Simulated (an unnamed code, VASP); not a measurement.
## Two plane-wave programs on NbAs

```
CELL_PARAMETERS angstrom
3.42437 0.00000 0.00000
-1.71219 2.96559 0.00000
0.00000 0.00000 3.48852
ATOMIC_POSITIONS crystal
Nb 0.66667 0.33333 0.50000
As 0.33333 0.66667 0.00000
```

Change from the starting cell: the structure that the rattled zinc blende type (F-43m, No. 216) fell into.

Alike in both runs: functional PBE; k mesh 18 × 18 × 16; occupations gaussian, width 0.1 eV; no spin polarisation.

The unnamed code relaxed the structure, and its values are those at the end. VASP's run is a single point on that final structure, the one shown.

|  | VASP | unnamed code |
| --- | --- | --- |
| version | VASP 6.6.1 | unnamed code |
| potentials or method | VASP PAW PBE potentials, release 64 (Nb_sv, As) | scalar-relativistic, plane waves, PAW |
| plane-wave cutoff (eV) | 520 | 420 |
| valence electrons in the cell | 18 | 28 |

```tsv
	VASP	unnamed code	unnamed code less VASP
gap on the k mesh at the Fermi level (eV)	none	none	-
pressure (GPa)	0.0	0.0	-0.01
```

A gap of «none» marks a metal or a gap that the smearing closes. VASP's potentials hold 18 valence electrons a cell and the unnamed code's 28, so a difference there can come from the potentials and not from the codes.

Cost of the runs:

|  | unnamed code | VASP |
| --- | --- | --- |
| wall time | 35 s | not given |
| run on | 1 thread | 1 core |
| processor | Intel Xeon 6975P-C (Granite Rapids) | AMD EPYC 7R43 (Zen 3) |
| launch command | `dft run input.yaml --threads 1 --pin off --max-ram 2560MiB --backend cpu --events-out ev --progress --plain --runs-dir out` | `mpirun -np 1 vasp_std > vasp.out` |

Each run was timed once on a host shared with other jobs, which can slow it. The unnamed code's time covers its whole relaxation, of 4 steps. The unnamed code was a development build.
